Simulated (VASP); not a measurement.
Set up this calculation in VASP 6.6.1, as the native input.

- Task: single point
- Functional: PBE
- Potentials or basis: VASP PAW PBE potentials, release 64 (Ir, Se)
- Cutoff: 520 eV
- k mesh: 10 × 10 × 10
- Occupations: gaussian, width 0.05 eV
- Spin: no spin polarisation
- Dipole correction: no
- Further INCAR settings: ALGO = Normal; EDIFF = 1e-07; NBANDS = 14

The structure of IrSe lies in POSCAR:

```
IrSe
1.0
    0.0139103249      2.7820649878      2.7820649878
    2.7959753127      0.0000000000      2.7959753127
    2.7820649878      2.7820649878      0.0139103249
Ir Se
1 1
Direct
    0.0000000000      0.0000000000      0.0000000000
    0.2500000000      0.2500000000      0.2500000000
```

One way to write it, as run:

INCAR

```
SYSTEM = IrSe
PREC = Accurate
ENCUT = 520
EDIFF = 1E-7
ISMEAR = 0
SIGMA = 0.05
LREAL = .FALSE.
LASPH = .TRUE.
NELM = 100
ALGO = Normal
ISIF = 2
LWAVE = .FALSE.
LCHARG = .FALSE.
GGA = PE
NBANDS = 14
```

KPOINTS

```
Automatic mesh
0
G
  10 10 10
  0 0 0
```

Potentials or basis: VASP PAW PBE potentials, release 64 (Ir, Se).

Command:

```bash
$ cat potpaw_PBE.64/Ir/POTCAR potpaw_PBE.64/Se/POTCAR > POTCAR
$ mpirun -np 1 vasp_std > vasp.out
```

It gave:

The pressure is 0.4 GPa. The largest force is 0.128 eV/Å.

It took 56 s on 1 thread of Intel(R) Xeon(R) 6975P-C (Granite Rapids), on a shared host, peak memory 0.26 GiB.
